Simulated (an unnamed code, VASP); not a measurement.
# NaHF2: VASP beside the unnamed code

Contents of INCAR:

```
SYSTEM = NaHF2
PREC = Accurate ; ENCUT = 520
EDIFF = 1E-8 ; ISMEAR = -1
SIGMA = 0.03 ; LREAL = .False.
LASPH = .True. ; NELM = 100
ALGO = Normal ; ISIF = 2
LWAVE = .False. ; LCHARG = .False.
LEFG = .True. ; NBANDS = 19
```

KPOINTS

```
regular mesh
0
Gamma
  7 7 7
  0 0 0
```

The input POSCAR:

```
NaHF2
1.0
    1.6972920983      0.9799320498      4.5708320076
   -1.6972920983      0.9799320498      4.5708320076
    0.0000000000     -1.9598640997      4.5708320076
Na H F
1 1 2
Direct
    0.0000000000      0.0000000000      0.0000000000
    0.4979270295      0.4979270295      0.4979270295
    0.5849917905      0.5849917905      0.5849917905
    0.4170811800      0.4170811800      0.4170811800
```

Input for the unnamed code:

```yaml
crystal:
  lattice:
    - [1.6972920983, 0.9799320498, 4.5708320076]
    - [-1.6972920983, 0.9799320498, 4.5708320076]
    - [0.0, -1.9598640997, 4.5708320076]
  atoms:
    - { symbol: Na, position: [0.0, 0.0, 0.0] }
    - { symbol: H, position: [0.4979270295, 0.4979270295, 0.4979270295] }
    - { symbol: F, position: [0.5849917905, 0.5849917905, 0.5849917905] }
    - { symbol: F, position: [0.41708118, 0.41708118, 0.41708118] }
kpoints:
  mp_grid: { grid: [7, 7, 7] }
scf:
  occupations: { method: fermi_dirac, width: 0.03 }
hamiltonian:
  xc: lda
  pseudopotentials: { kind: all_electron, datasets: crystal }
output:
  forces: true
  stress: true
  eigenvalues: true
  efg: { contact_densities: true }
```

Change from the starting cell: shortest bond scaled by 1.05, crystal datasets.

Alike in both runs: task electric field gradients; functional LDA; k mesh 7 × 7 × 7; occupations fermi-dirac, width 0.03 eV; no spin polarisation.

```csv
,VASP,unnamed code
version,VASP 6.6.1,unnamed code
potentials or method,"VASP PAW LDA potentials, release 64 (Na_pv, H, F), cutoff 520 eV","all-electron PAW with datasets made for the crystal, scalar-relativistic"
```

The unnamed code gave:

| Item | Value |
| --- | --- |
| gap on the k mesh at the Fermi level (eV) | 6.69 |
| pressure (GPa) | -1.9 |
| traceless stress, the component that is largest in VASP (GPa) | -1.44 |
| rms of the force components (eV/Å) | 0.149 |
| size of Vzz on the site where it differs most (V/Å²) | 8.5 |

What did VASP give for the same quantities?

gap on the k mesh at the Fermi level (eV): 6.67; pressure (GPa): -1.9; traceless stress, the component that is largest in VASP (GPa): -0.90; rms of the force components (eV/Å): 0.151; size of Vzz on the site where it differs most (V/Å²): 10.7.

LDA's correlation is that of Perdew and Zunger in VASP and of Perdew and Wang (1992) in the unnamed code. Atom by atom the forces differ by 0.036 eV/Å (rms over components). The unnamed code ran all-electron here, and VASP with PAW potentials.

How long it took:

- unnamed code: 9.1 s of wall time on 1 thread of an AMD EPYC 9R45 (Zen 5), started by `dft run input.yaml --threads 1 --pin off --max-ram 3072MiB --backend cpu --events-out ev --progress --plain --runs-dir out`.

Each time is that of a single run on a host shared with other jobs, which can slow it. A time includes anything else that the run computed. The unnamed code was a development build.
